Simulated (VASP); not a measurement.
Input of a VASP 6.6.1 run:

File INCAR:

```
PREC = Accurate
ENCUT = 520
EDIFF = 1E-7
ISMEAR = 0
SIGMA = 0.1
LREAL = F
LASPH = T
NELM = 100
ALGO = Normal
ISIF = 2
LWAVE = F
LCHARG = F
GGA = PS
NBANDS = 32
```

Contents of KPOINTS:

```
regular mesh
0
Gamma
  2 2 2
```

Contents of POSCAR:

```
AlNi2
1.0
    3.8833997290      0.0035951518      0.0418942255
   -1.9385863717      3.3884637583     -0.0471705976
    0.0517010489     -0.0373684394      4.8005580549
Al Ni
2 4
Direct
    0.2941537104      0.6632884256      0.2007235568
    0.6449110229      0.3381219655      0.7998074840
    0.3446027989      0.6667203775      0.6613333698
    0.6806524236      0.3508336496      0.3190820269
    0.0036351624      0.0115259456      0.5067817283
   -0.0113019179     -0.0137502413      0.0178130097
```

Potentials or basis: VASP PAW PBE potentials, release 64 (Al, Ni).

The run is started by

```console
$ cat potpaw_PBE.64/Al/POTCAR potpaw_PBE.64/Ni/POTCAR > POTCAR
$ mpirun -np 1 vasp_std > vasp.out
```

Predict the largest force.

2.587 eV/Å.

Estimate the band gap on the k mesh.

zero (band 23 reaches 14.80 eV, above the bottom of band 24 at 10.45 eV).

Stress tensor (GPa, compression positive):
```
14.50  2.84  0.08
 2.84 13.65 -1.36
 0.08 -1.36 14.92
```

Caveat: the k points lie up to 0.93 Å⁻¹ apart; the PAW data sets were made with another functional, which shifts forces and pressure a little. Spin polarisation is off, so any magnetic state and its effect on volume and gap are missing.

Time and hardware: the PBEsol single point behind this (6 atoms in its input) took 39 s on one MPI rank of AMD EPYC 7R43 (Zen 3). The host was shared, so the time is rough.
